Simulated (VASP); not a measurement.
Write the native input for VASP 6.6.1 that does the following.

```
Task                   : single point
Functional             : LDA
Potentials or basis    : VASP PAW LDA potentials, release 64 (Sc_sv, La, N)
Cutoff                 : 600 eV
k mesh                 : 3 × 3 × 2
Occupations            : gaussian, width 0.01 eV
Spin                   : no spin polarisation
Dipole correction      : no
Further INCAR settings : ALGO = Normal; EDIFF = 1e-06; NBANDS = 24
```

The structure of LaScN2 lies in POSCAR:

```
LaScN2
1.0
    3.8198637387      0.0000000000      0.0000000000
   -1.9099318694      3.3080990367      0.0000000000
    0.0000000000      0.0000000000      5.7195678186
Sc La N
1 1 2
Direct
    0.3333333333      0.6666666667     -0.0038927467
    0.6666666667      0.3333333333      0.4764946957
    0.3333333333      0.6666666667      0.3522729655
    0.6666666667      0.3333333333      0.9251250855
```

One way to write it, as run:

INCAR

```
PREC     = Accurate       # precision mode
ENCUT    = 600            # plane-wave cutoff, eV
EDIFF    = 1E-6           # SCF threshold, eV
ISMEAR   = 0              # smearing method
SIGMA    = 0.01           # smearing width, eV
LREAL    = False          # projectors in reciprocal space
LASPH    = True           # aspherical terms in the spheres
NELM     = 200            # most SCF steps
ALGO     = Normal         # electronic algorithm
ISIF     = 2              # what is computed and relaxed
LWAVE    = False          # write WAVECAR
LCHARG   = False          # write CHGCAR
NBANDS   = 24             # bands
GGA_COMPAT= False        
LMAXMIX  = 6              # l up to which the mixer works
```

KPOINTS

```
Automatic mesh
0
Gamma
  3 3 2
```

Potentials or basis: VASP PAW LDA potentials, release 64 (Sc_sv, La, N).

Run with:

```console
$ cat potpaw_LDA.64/Sc_sv/POTCAR potpaw_LDA.64/La/POTCAR potpaw_LDA.64/N/POTCAR > POTCAR
$ mpirun -np 1 vasp_std > vasp.out
```

Results of the run:

The pressure is -4.7 GPa, the largest force is 0.233 eV/Å and the band gap on the k mesh is 1.94 eV (least direct gap 2.21 eV).

Caveat: the k points lie up to 0.63 Å⁻¹ apart; spin-orbit coupling is left out, which moves the levels of the heavy elements.

Run time: 26 s on 1 thread of AMD EPYC (Zen 3), on a shared host, peak memory 0.16 GiB.
